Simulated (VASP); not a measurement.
# ZrB2 in VASP: a series of runs

The runs below take ZrB2 through single point, relaxation of shape and atoms at fixed volume, with PBE, r2SCAN.

Program: VASP 6.6.1. These are calculated values, not measurements. Logs are shortened: lines on timing, memory, paths and dates and some standing lists are left out, and cuts for length are marked.

### 1 The cell of the first run

It takes space group P6/mmm (No. 191, hexagonal). The conventional cell has a = 3.264 Å, b = 3.264 Å, c = 3.677 Å, α = 90.00°, β = 90.00°, γ = 120.00°. Zr (site symmetry 6/mmm) has 12 B at 2.63 Å and 6 Zr at 3.26 Å within 3.5 Å. Within 2.5 Å of B (site symmetry -6m2) lie 3 B at 1.88 Å.

### 2 Single point, PBE (volume scaled by 1.100)

INCAR reads:

```
SYSTEM = ZrB2
PREC = Accurate ; ENCUT = 520
EDIFF = 1E-6 ; ISMEAR = 0
SIGMA = 0.05 ; LREAL = .False.
LASPH = .True. ; NELM = 60
ALGO = Normal ; ISIF = 2
LWAVE = .False. ; LCHARG = .False.
GGA = PE ; NBANDS = 16
```

KPOINTS reads:

```
Automatic mesh
0
Gamma
  12 12 10
  0 0 0
```

POSCAR reads:

```
ZrB2
1.0
    3.2644353243      0.0000000000      0.0000000000
   -1.6322176622      2.8270839199      0.0000000000
    0.0000000000      0.0000000000      3.6770820837
Zr B
1 2
Direct
    0.0000000000      0.0000000000      0.0000000000
    0.3333333333      0.6666666667      0.5000000000
    0.6666666667      0.3333333333      0.5000000000
```

Potentials or basis: VASP PAW PBE potentials, release 64 (Zr_sv, B).

On the command line:

```bash
$ cat potpaw_PBE.64/Zr_sv/POTCAR potpaw_PBE.64/B/POTCAR > POTCAR
$ mpirun -np 1 vasp_std > vasp.out
```

OUTCAR:

```text
SYSTEM = ZrB2
   PREC = Accurate
   ENCUT = 520
   EDIFF = 1E-6
   ISMEAR = 0
   LREAL = .False.
   LASPH = .True.
   NELM = 60
   ISIF = 2
   GGA = PE

 ion  position               nearest neighbor table
   1  0.000  0.000  0.000-   2 2.63   3 2.63   2 2.63   3 2.63   3 2.63   3 2.63   2 2.63   2 2.63
                             3 2.63   3 2.63   2 2.63   2 2.63
   2  0.333  0.667  0.500-   3 1.88   3 1.88   3 1.88   1 2.63   1 2.63   1 2.63   1 2.63   1 2.63
                             1 2.63
   3  0.667  0.333  0.500-   2 1.88   2 1.88   2 1.88   1 2.63   1 2.63   1 2.63   1 2.63   1 2.63
                             1 2.63

  LATTYP: Found a hexagonal cell.
 ALAT       =     3.2644353243
 C/A-ratio  =     1.1264067805

  Lattice vectors:

 A1 = (   3.2644353243,   0.0000000000,   0.0000000000)
 A2 = (  -1.6322176622,   2.8270839199,   0.0000000000)
 A3 = (   0.0000000000,   0.0000000000,   3.6770820837)

Analysis of symmetry for initial positions (statically):
=====================================================================
 Subroutine PRICEL returns:
 Original cell was already a primitive cell.

 Routine SETGRP: Setting up the symmetry group for a
 hexagonal supercell.

 Subroutine GETGRP returns: Found 24 space group operations
 (whereof 24 operations were pure point group operations)
 out of a pool of 24 trial point group operations.

The static configuration has the point symmetry D_6h.

Analysis of symmetry for dynamics (positions and initial velocities):
=====================================================================
 Subroutine PRICEL returns:
 Original cell was already a primitive cell.

 Routine SETGRP: Setting up the symmetry group for a
 hexagonal supercell.

 Subroutine GETGRP returns: Found 24 space group operations
 (whereof 24 operations were pure point group operations)
 out of a pool of 24 trial point group operations.

The dynamic configuration has the point symmetry D_6h.

 Subroutine INISYM returns: Found 24 space group operations
 (whereof 24 operations are pure point group operations),
 and found     1 'primitive' translations

----------------------------------------------------------------------------------------

                                     Primitive cell

  volume of cell :      33.9352

  direct lattice vectors                    reciprocal lattice vectors
     3.264435324  0.000000000  0.000000000     0.306331693  0.176860685  0.000000000
    -1.632217662  2.827083920  0.000000000     0.000000000  0.353721371  0.000000000
     0.000000000  0.000000000  3.677082084     0.000000000  0.000000000  0.271954767

  length of vectors
     3.264435324  3.264435324  3.677082084     0.353721371  0.353721371  0.271954767

  position of ions in fractional coordinates (direct lattice)
     0.000000000  0.000000000  0.000000000
     0.333333333  0.666666667  0.500000000
     0.666666667  0.333333333  0.500000000

  ion indices of the primitive-cell ions
   primitive index   ion index
                 1           1
                 2           2
                 3           3

----------------------------------------------------------------------------------------

 KPOINTS: Automatic mesh

Automatic generation of k-mesh.
 Grid dimensions read from file:
 generate k-points for:   12   12   10

 Generating k-lattice:

  Cartesian coordinates                     Fractional coordinates (reciprocal lattice)
     0.025527641  0.014738390  0.000000000     0.083333333  0.000000000  0.000000000
     0.000000000  0.029476781  0.000000000     0.000000000  0.083333333  0.000000000
     0.000000000  0.000000000  0.027195477     0.000000000  0.000000000  0.100000000

  Length of vectors
     0.029476781  0.029476781  0.027195477

  Shift w.r.t. Gamma in fractional coordinates (k-lattice)
     0.000000000  0.000000000  0.000000000

 Subroutine IBZKPT returns following result:
 ===========================================

 Found    114 irreducible k-points:

 Following reciprocal coordinates:
            Coordinates               Weight
  0.000000  0.000000  0.000000      1.000000
  0.083333 -0.000000  0.000000      6.000000
  0.166667 -0.000000  0.000000      6.000000
  0.250000 -0.000000  0.000000      6.000000
  0.333333 -0.000000  0.000000      6.000000
  0.416667 -0.000000  0.000000      6.000000
[... 16 lines left out ...]
  0.250000 -0.000000  0.100000     12.000000
  0.333333 -0.000000  0.100000     12.000000
 [... further k-points ...]
   k-points           NKPTS =    114   k-points in BZ     NKDIM =    114   number of bands    NBANDS=     16
   number of dos      NEDOS =    301   number of ions     NIONS =      3
   total plane-waves  NPLWV =  16128
   dimension x,y,z NGX =    24 NGY =   24 NGZ =   28
   dimension x,y,z NGXF=    48 NGYF=   48 NGZF=   56
   ions per type =               1   2
   NGX,Y,Z   is equivalent  to a cutoff of  12.22, 12.22, 12.66 a.u.
   NGXF,Y,Z  is equivalent  to a cutoff of  24.44, 24.44, 25.32 a.u.
 SYSTEM =  ZrB2
   PREC   = accura    normal or accurate (medium, high low for compatibility)
   ISTART =      0    job   : 0-new  1-cont  2-samecut
   ICHARG =      2    charge: 1-file 2-atom 10-const
   ISPIN  =      1    spin polarized calculation?
   LNONCOLLINEAR =      F non collinear calculations
   LSORBIT =      F    spin-orbit coupling
   LASPH  =      T    aspherical Exc in radial PAW
   ENCUT  =  520.0 eV  38.22 Ry    6.18 a.u.   6.07  6.07  6.84*2*pi/ulx,y,z
   NELM   =     60;   NELMIN=  2; NELMDL= -5     # of ELM steps
   EDIFF  = 0.1E-05   stopping-criterion for ELM
   LREAL  =      F    real-space projection
   EDIFFG = 0.1E-04   stopping-criterion for IOM
   NSW    =      0    number of steps for IOM
   IBRION =     -1    ionic relax: 0-MD 1-quasi-New 2-CG
   NFREE  =      0    steps in history (QN), initial steepest desc. (CG)
   ISIF   =      2    stress and relaxation
   ISYM   =      2    0-nonsym 1-usesym 2-fastsym
   POTIM  = 0.5000    time-step for ionic-motion
   TEBEG  =    0.0;   TEEND  =   0.0 temperature during run
   PSTRESS=    0.0 pullay stress
   NELECT =      18.0000    total number of electrons
   NUPDOWN=      -1.0000    fix difference up-down
   EMIN   =  10.00;   EMAX   =-10.00  energy-range for DOS
   EFERMI =   0.00;   METHOD = LEGACY
   ISMEAR =     0;   SIGMA  =   0.05  broadening in eV -4-tet -1-fermi 0-gaus
   EFERMI_NEDOS =   21; number of points for ismear=-14 and -15
   IALGO  =     38    algorithm
   IMIX   =      4    mixing-type and parameters
     AMIX     =   0.40;   BMIX     =  1.00
     AMIX_MAG =   1.60;   BMIX_MAG =  1.00
  volume/ion in A,a.u.               =      11.31        76.34
  Fermi-wavevector in a.u.,A,eV,Ry     =   1.325203  2.504270 23.894036  1.756162
  Thomas-Fermi vector in A             =   2.454681
   LORBIT       =      0    0 simple, 1 ext, 2 COOP (PROOUT), +10 PAW based schemes
   GGA     = PE    functional components
   LHFCALC =     F    Hartree Fock is set to
   AEXX    =    0.0000 exact exchange contribution
   IVDW    =     0    specifies the selected vdW correction
   LEPSILON=     F    determine dielectric tensor
   LRPA    =     F    only Hartree local field effects (RPA)
 non-spin polarized calculation
 Gauss-broadening in eV      SIGMA  =   0.05
  energy-cutoff  :      520.00
  volume of cell :       33.94
 maximum number of plane-waves:       932
   NGX = 13   NGY = 13   NGZ = 13

 number of electron      18.0000001 magnetization

 Free energy of the ion-electron system (eV)
  ---------------------------------------------------
  ext. energy  EPLUGINS =         0.00000000
  ---------------------------------------------------
  free energy    TOTEN  =       -24.78812989 eV

  energy without entropy =      -24.78758204  energy(sigma->0) =      -24.78785597

 E-fermi :   9.5551     XC(G=0): -11.9853

 val. band max:        9.5205613481   @ k =   0.0833  -0.0000   0.3000
 cond. band min:       9.5668304005   @ k =   0.0833   0.0833   0.3000
 fundamental gap:      0.0462690524
 Fermi energy:         9.5550724522

 k-point     1 :       0.0000    0.0000    0.0000
  band No.  band energies     occupation
      1     -39.5151      2.00000
      2     -17.6479      2.00000
      3     -17.2088      2.00000
      4     -17.2088      2.00000
      5      -2.7997      2.00000
      6       7.0172      2.00000
[... 8 lines left out ...]
     15      14.3136      0.00000
     16      14.3136      0.00000

 k-point     2 :       0.0833   -0.0000    0.0000
  band No.  band energies     occupation
      1     -39.5099      2.00000
      2     -17.6399      2.00000
      3     -17.2573      2.00000
      4     -17.2195      2.00000
      5      -2.6732      2.00000
      6       6.6767      2.00000
[... 8 lines left out ...]
     15      14.6621      0.00000
     16      15.0699      0.00000

 k-point     3 :       0.1667   -0.0000    0.0000
  band No.  band energies     occupation
      1     -39.4956      2.00000
      2     -17.6178      2.00000
      3     -17.3876      2.00000
      4     -17.2487      2.00000
      5      -2.3047      2.00000
      6       5.7069      2.00000
[... 8 lines left out ...]
     15      15.7089      0.00000
     16      15.7221      0.00000

 k-point     4 :       0.2500   -0.0000    0.0000
  band No.  band energies     occupation
      1     -39.4760      2.00000
      2     -17.5874      2.00000
      3     -17.5610      2.00000
      4     -17.2882      2.00000
      5      -1.7219      2.00000
      6       4.5312      2.00000
[... 8 lines left out ...]
     15      15.8902      0.00000
     16      17.3716      0.00000

 k-point     5 :       0.3333   -0.0000    0.0000
  band No.  band energies     occupation
      1     -39.4563      2.00000
      2     -17.7293      2.00000
      3     -17.5569      2.00000
      4     -17.3273      2.00000
      5      -0.9583      2.00000
      6       3.3134      2.00000
[... 8 lines left out ...]
     15      16.8108      0.00000
     16      18.2830      0.00000

 k-point     6 :       0.4167   -0.0000    0.0000
  band No.  band energies     occupation
      1     -39.4418      2.00000
      2     -17.8496      2.00000
      3     -17.5343      2.00000
      4     -17.3557      2.00000
      5      -0.0453      2.00000
      6       2.1213      2.00000
[... 8 lines left out ...]
     15      17.2205      0.00000
     16      17.8157      0.00000
[... 267 lines left out ...]
 k-point    21 :       0.0833   -0.0000    0.1000
  band No.  band energies     occupation
      1     -39.5089      2.00000
      2     -17.6619      2.00000
      3     -17.2556      2.00000
      4     -17.2180      2.00000
      5      -2.5562      2.00000
      6       6.0238      2.00000
[... 8 lines left out ...]
     15      14.9857      0.00000
     16      15.4706      0.00000

 k-point    22 :       0.1667   -0.0000    0.1000
  band No.  band energies     occupation
      1     -39.4946      2.00000
      2     -17.6391      2.00000
      3     -17.3854      2.00000
      4     -17.2470      2.00000
      5      -2.1999      2.00000
      6       5.6918      2.00000
[... 8 lines left out ...]
     15      15.5971      0.00000
     16      16.1977      0.00000

 k-point    23 :       0.2500   -0.0000    0.1000
  band No.  band energies     occupation
      1     -39.4750      2.00000
      2     -17.6082      2.00000
      3     -17.5576      2.00000
      4     -17.2864      2.00000
      5      -1.6371      2.00000
      6       4.5034      2.00000
[... 8 lines left out ...]
     15      15.9211      0.00000
     16      17.4754      0.00000

 k-point    24 :       0.3333   -0.0000    0.1000
  band No.  band energies     occupation
      1     -39.4553      2.00000
      2     -17.7263      2.00000
      3     -17.5757      2.00000
      4     -17.3254      2.00000
      5      -0.9002      2.00000
      6       3.2778      2.00000
[... 8 lines left out ...]
     15      16.3242      0.00000
     16      18.7783      0.00000

 [... further k-points ...]

------------------------ aborting loop because EDIFF is reached ----------------------------------------

  FORCE on cell =-STRESS in cart. coord.  units (eV):
  Direction    XX          YY          ZZ          XY          YZ          ZX
  --------------------------------------------------------------------------------------
  -------------------------------------------------------------------------------------
  Total       -3.9590772     -3.9590772     -3.9511444      0.0000000      0.0000000      0.0000000
  in kB     -186.9194364   -186.9194364   -186.5449049      0.0000000      0.0000000      0.0000000
  external PRESSURE =    -186.7945925 kB  Pullay stress =       0.0000000 kB

 VOLUME and BASIS-vectors are now :
 -----------------------------------------------------------------------------
  energy-cutoff  :      520.00
  volume of cell :       33.94
      direct lattice vectors                 reciprocal lattice vectors
     3.264435324  0.000000000  0.000000000     0.306331693  0.176860685  0.000000000
    -1.632217662  2.827083920  0.000000000     0.000000000  0.353721371  0.000000000
     0.000000000  0.000000000  3.677082084     0.000000000  0.000000000  0.271954767

 POSITION                                       TOTAL-FORCE (eV/Angst)
 -----------------------------------------------------------------------------------
      0.00000      0.00000      0.00000         0.000000      0.000000     -0.000000
     -0.00000      1.88472      1.83854         0.000000     -0.000000     -0.000000
      1.63222      0.94236      1.83854        -0.000000      0.000000      0.000000
 -----------------------------------------------------------------------------------
    total drift:                               -0.000000      0.000000      0.000000

  FREE ENERGIE OF THE ION-ELECTRON SYSTEM (eV)
  ---------------------------------------------------
  free  energy   TOTEN  =       -24.7881298950 eV

  energy  without entropy=      -24.7875820378  energy(sigma->0) =      -24.78785597
```

Run time: 17 s. Hardware: 1 thread of Intel Xeon 6975P-C (Granite Rapids), shared host; peak memory 0.18 GiB.

Results:

| Item | Value |
| --- | --- |
| Free energy | -24.7881 eV |
| Pressure | -18.7 GPa |
| Band gap on the k mesh | zero (band 9 reaches 9.98 eV, above the bottom of band 10 at 8.94 eV) |

Levels at points of the mesh, in eV from the Fermi level:
| k point | band 5 | band 6 | band 7 | band 8 | band 9 | band 10 | band 11 | band 12 | band 13 | band 14 |
| --- | --- | --- | --- | --- | --- | --- | --- | --- | --- | --- |
| (0.00, 0.00, 0.00) | -12.35 | -2.54 | -2.50 | -2.47 | -2.47 | 2.88 | 2.88 | 3.53 | 3.53 | 4.24 |
| (0.50, 0.00, 0.00) | -8.61 | -8.51 | -3.71 | -3.01 | -2.50 | 1.93 | 1.93 | 4.23 | 4.28 | 5.78 |
| (0.00, 0.00, 0.50) | -10.70 | -6.78 | -0.98 | -0.98 | 0.29 | 0.29 | 0.60 | 0.60 | 1.35 | 4.79 |
| (0.50, 0.00, 0.50) | -9.55 | -6.97 | -4.32 | -3.90 | -2.26 | 3.05 | 3.54 | 4.57 | 5.17 | 5.55 |

[end of part 1 of 3]
